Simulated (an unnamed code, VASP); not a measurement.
**One calculation of Bi, two programs**

File POSCAR:

```
Bi
1.0
    4.7461921201      0.0000000000      0.0000000000
   -2.3730960601      4.1103229473      0.0000000000
    0.0000000000      0.0000000000      5.3847138384
Bi
3
Direct
    0.2254000000      0.0000000000      0.3333333333
    0.0000000000      0.2254000000      0.6666666667
    0.7746000000      0.7746000000      0.0000000000
```

File INCAR.step1:

```
SYSTEM = Bi
PREC = Accurate
ENCUT = 550
ISMEAR = 0
SIGMA = 0.1
LREAL = .False.
LASPH = .True.
NELM = 120
GGA = PE
ALGO = Normal
EDIFF = 1E-5
LWAVE = .True.
LCHARG = .False.
GGA_COMPAT = .False.
IBRION = 2
ISIF = 3
EDIFFG = -0.005
NELMIN = 4
NSW = 100
KPAR = 8
```

Contents of INCAR.step2:

```
SYSTEM = Bi
PREC = Accurate
ENCUT = 550
EDIFF = 1E-7
ISMEAR = 0
SIGMA = 0.1
LREAL = .False.
LASPH = .True.
NELM = 120
ALGO = Normal
ISIF = 3
LWAVE = .False.
LCHARG = .False.
METAGGA = R2SCAN
LMIXTAU = .True.
IBRION = 2
NSW = 90
EDIFFG = -0.04
ISTART = 1
GGA_COMPAT = .False.
NELMIN = 4
KPAR = 8
```

The input KPOINTS:

```
Automatic mesh
0
Gamma
  6 6 4
  0 0 0
```

Input for the unnamed code:

```yaml
crystal:
  lattice:
    - [4.7461921201, 0.0, 0.0]
    - [-2.3730960601, 4.1103229473, 0.0]
    - [0.0, 0.0, 5.3847138384]
  atoms:
    - { symbol: Bi, position: [0.2254, 0.0, 0.3333333333] }
    - { symbol: Bi, position: [0.0, 0.2254, 0.6666666667] }
    - { symbol: Bi, position: [0.7746, 0.7746, 0.0] }
basis:
  ecutwfc: 500
kpoints:
  mp_grid: { grid: [6, 6, 4] }
hamiltonian:
  xc: r2scan
scf:
  occupations: { method: gaussian, width: 0.1 }
  lower_state_search: "off"
output:
  forces: true
  stress: true
  eigenvalues: true
relax:
  adjacent_minimum: "off"
  f_tol: 0.04
  max_steps: 70
  cell: { stress_tol: 0.4 }
```

Alike in both runs: task relaxation of cell and atoms; functional r2SCAN; k mesh 6 × 6 × 4; occupations gaussian, width 0.1 eV; no spin polarisation.

|  | VASP | unnamed code |
| --- | --- | --- |
| version | VASP 6.6.1 | unnamed code |
| potentials or method | VASP PAW PBE potentials, release 64 (Bi_d) | scalar-relativistic, plane waves, PAW |
| plane-wave cutoff (eV) | 550 | 500 |
| valence electrons in the cell | 45 | 45 |

|  | VASP | unnamed code | unnamed code less VASP |
| --- | --- | --- | --- |
| gap on the k mesh at the Fermi level, each at its own relaxed structure (eV) | none | none | - |
| relaxed volume (Å³/atom) | 34.39 | 34.43 | +0.038 |
| relaxed length of the cell vector where the two differ most in proportion (Å) | 5.699 | 5.620 | -0.0792 |

VASP's potentials were made for PBE, not for r2SCAN. A gap of «none» marks a metal or a gap that the smearing closes.

Neither program's run includes spin-orbit coupling.
